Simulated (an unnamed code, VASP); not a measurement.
**One calculation of SiO2, two programs**

File INCAR:

```
  PREC = Accurate
  ENCUT = 600
  EDIFF = 1E-6
  ISMEAR = 1
  SIGMA = 0.0156
  LREAL = F
  LASPH = T
  NELM = 120
  ALGO = Normal
  ISIF = 2
  LWAVE = F
  LCHARG = T
  GGA = PE
  LELF = T
  LVHAR = T
  NBANDS = 34
  GGA_COMPAT = F
```

KPOINTS

```
Automatic mesh
0
Gamma
  6 6 5
```

File POSCAR:

```
SiO2
1.0
    4.9733370600      0.0000000000      0.0000000000
   -2.4866685300      4.3070404800      0.0000000000
    0.0000000000      0.0000000000      5.4319733300
Si O
3 6
Direct
    0.5000000000      0.0000000000      0.0000000000
    0.5000000000      0.5000000000      0.3333300000
    0.0000000000      0.5000000000      0.6666700000
    0.4157000000      0.2078500000      0.1666700000
    0.2078500000      0.4157000000      0.5000000000
    0.7921500000      0.2078500000      0.8333400000
    0.5843000000      0.7921500000      0.1666700000
    0.7921500000      0.5843000000      0.5000000000
    0.2078500000      0.7921500000      0.8333400000
```

Input for the unnamed code:

```yaml
crystal:
  lattice:
    - [4.97333706, 0.0, 0.0]
    - [-2.48666853, 4.30704048, 0.0]
    - [0.0, 0.0, 5.43197333]
  atoms:
    - { symbol: Si, position: [0.5, 0.0, 0.0] }
    - { symbol: Si, position: [0.5, 0.5, 0.33333] }
    - { symbol: Si, position: [0.0, 0.5, 0.66667] }
    - { symbol: O, position: [0.4157, 0.20785, 0.16667] }
    - { symbol: O, position: [0.20785, 0.4157, 0.5] }
    - { symbol: O, position: [0.79215, 0.20785, 0.83334] }
    - { symbol: O, position: [0.5843, 0.79215, 0.16667] }
    - { symbol: O, position: [0.79215, 0.5843, 0.5] }
    - { symbol: O, position: [0.20785, 0.79215, 0.83334] }
  symmetry: { tolerance: 0.0003 }
kpoints:
  mp_grid: { grid: [6, 6, 5], shift: [0, 0, 0] }
  band_path:
    path:
      - [0.0, 0.0, 0.0]
      - [0.5, 0.0, 0.0]
      - [0.33333333, 0.33333333, 0.0]
      - [0.0, 0.0, 0.0]
      - [0.0, 0.0, 0.5]
      - [0.5, 0.0, 0.5]
      - [0.33333333, 0.33333333, 0.5]
      - [0.0, 0.0, 0.5]
      - [0.5, 0.0, 0.5]
      - [0.5, 0.0, 0.0]
      - [0.33333333, 0.33333333, 0.5]
    npoints: 6
magnetization:
  spin_polarized: false
scf:
  occupations: { method: methfessel_paxton, width: 0.0156 }
  lower_state_search: "off"
  max_iter: 200
hamiltonian:
  pseudopotentials: { kind: paw }
  xc: pbe
basis:
  ecutwfc: 420
  fft_grid_basis: typed
output:
  forces: true
  stress: true
  eigenvalues: true
  bader: true
  populations: true
  elf: true
  write_potential: true
  volumetric_format: npy
  dos:
    e_range: [-12, 8]
    de: 0.05
    projected: { site_lists: { O: [O], Si: [Si] } }
checkpoint:
  read: saved_state
```

Alike in both runs: task single point; functional PBE; k mesh 6 × 6 × 5; occupations methfessel-paxton of order 1, width 0.0156 eV; no spin polarisation.

|  | VASP | unnamed code |
| --- | --- | --- |
| version | VASP 6.6.1 | unnamed code |
| potentials or method | VASP PAW PBE potentials, release 64 (Si, O) | PAW plane waves |
| plane-wave cutoff (eV) | 600 | 420 |
| valence electrons in the cell | 48 | 48 |

The unnamed code gave:

```
gap on the k mesh at the Fermi level (eV)                     : 5.99
pressure (GPa)                                                : 16.2
traceless stress, the component that is largest in VASP (GPa) : 0.12
rms of the force components (eV/Å)                            : 0.305
```

Q: Estimate VASP's values.

A: gap on the k mesh at the Fermi level (eV): 5.99; pressure (GPa): 16.1; traceless stress, the component that is largest in VASP (GPa): 0.16; rms of the force components (eV/Å): 0.297.

Atom by atom the forces differ by 0.008 eV/Å (rms over components). The functional is the same, so the differences come from potentials, cutoffs and numerics. The unnamed code's warnings: structure snapped to symmetry.
